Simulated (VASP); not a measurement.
Y2Se:

```
CELL_PARAMETERS angstrom
3.64686 0.00000 0.00000
-1.82343 3.15827 0.00000
0.00000 0.00000 7.34463
ATOMIC_POSITIONS crystal
Y 0.00000 0.00000 0.18023
Y 0.00000 0.00000 0.81977
Se 0.00000 0.00000 0.50000
```

The cell was generated, and may not be a known phase.

* Program: VASP 6.6.1
* Task: relaxation of cell and atoms
* Functional: PBE
* Potentials or basis: VASP PAW PBE potentials, release 64 (Y_sv, Se)
* Cutoff: 500 eV
* k mesh: 6 × 6 × 3
* Occupations: gaussian, width 0.2 eV
* Spin: no spin polarisation

At the start: pressure 15.2 GPa; volume 28.20 Å³/atom.

Problem. Where does the relaxation end?

Solution. Over 11 steps the energy falls by 396.2 meV/atom and the volume is 34.10 Å³/atom (+20.9 %); space group P6/mmm (No. 191, to 0.1 Å) before and after.

The path:
```
step  energy change (eV)  largest force (eV/Å)  pressure (GPa)  volume (Å³)
   1              0.0000                1.6634           15.17        84.59
   2              0.2152                1.3230           -6.53       118.43
   3             -0.9474                1.6537           -1.19        97.26
   4             -0.9590                1.5918           -0.61        96.38
   5             -0.9643                1.5010            0.16        95.30
   6             -1.1101                0.7599            0.04        96.53
   7             -1.1786                0.1075            0.29        98.16
   8             -1.1794                0.0537            0.33        98.32
   9             -1.1794                0.0352            0.35        98.38
  10             -1.1844                0.0348            0.26        99.56
  11             -1.1885                0.0212            0.12       102.29
```

Final structure:
```
CELL_PARAMETERS angstrom
3.72676 0.00000 0.00000
-1.86338 3.22747 0.00000
0.00000 0.00000 8.50434
ATOMIC_POSITIONS crystal
Y 0.00000 0.00000 0.19486
Y 0.00000 0.00000 0.80514
Se 0.00000 0.00000 0.50000
```

Caveat: the volume moved by over 15 % at a fixed basis, so the end points are rough.

Timing: the PBE cell relaxation behind this (3 atoms in its input) needed 6.7 min (wall time) on one MPI rank of Intel Xeon (Emerald Rapids). Command: `mpirun -np 1 vasp_std > vasp.out`. The host was shared with other jobs, which can slow a run.
